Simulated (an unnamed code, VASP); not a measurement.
**Bi in VASP and in the unnamed code**

```
CELL_PARAMETERS angstrom
-1.96657 1.98143 1.96657
1.99629 -1.98143 1.99629
1.96657 1.98143 -1.96657
ATOMIC_POSITIONS crystal
Bi 0.00000 0.00000 0.00000
```

Change from the starting cell: strain +0.0150 x Voigt [0, 0, 0, 0, 1, 0], atoms carried along.

Alike in both runs: task single point; functional PBEsol; k mesh 18 × 18 × 18; occupations gaussian, width 0.15 eV; no spin polarisation.

|  | VASP | unnamed code |
| --- | --- | --- |
| version | VASP 6.6.1 | unnamed code |
| potentials or method | VASP PAW PBE potentials, release 64 (Bi_d) | scalar-relativistic, plane waves, PAW |
| plane-wave cutoff (eV) | 520 | 420 |
| valence electrons in the cell | 15 | 15 |

|  | VASP | unnamed code | unnamed code less VASP |
| --- | --- | --- | --- |
| gap on the k mesh at the Fermi level (eV) | none | none | - |
| pressure (GPa) | -1.9 | -1.9 | +0.02 |
| traceless stress, the component that is largest in VASP (GPa) | -0.26 | -0.26 | +0.003 |

VASP's potentials were made for PBE, not for PBEsol. A gap of «none» marks a metal or a gap that the smearing closes. The functional is the same, so the differences come from potentials, cutoffs and numerics.

Spin-orbit coupling is off throughout.
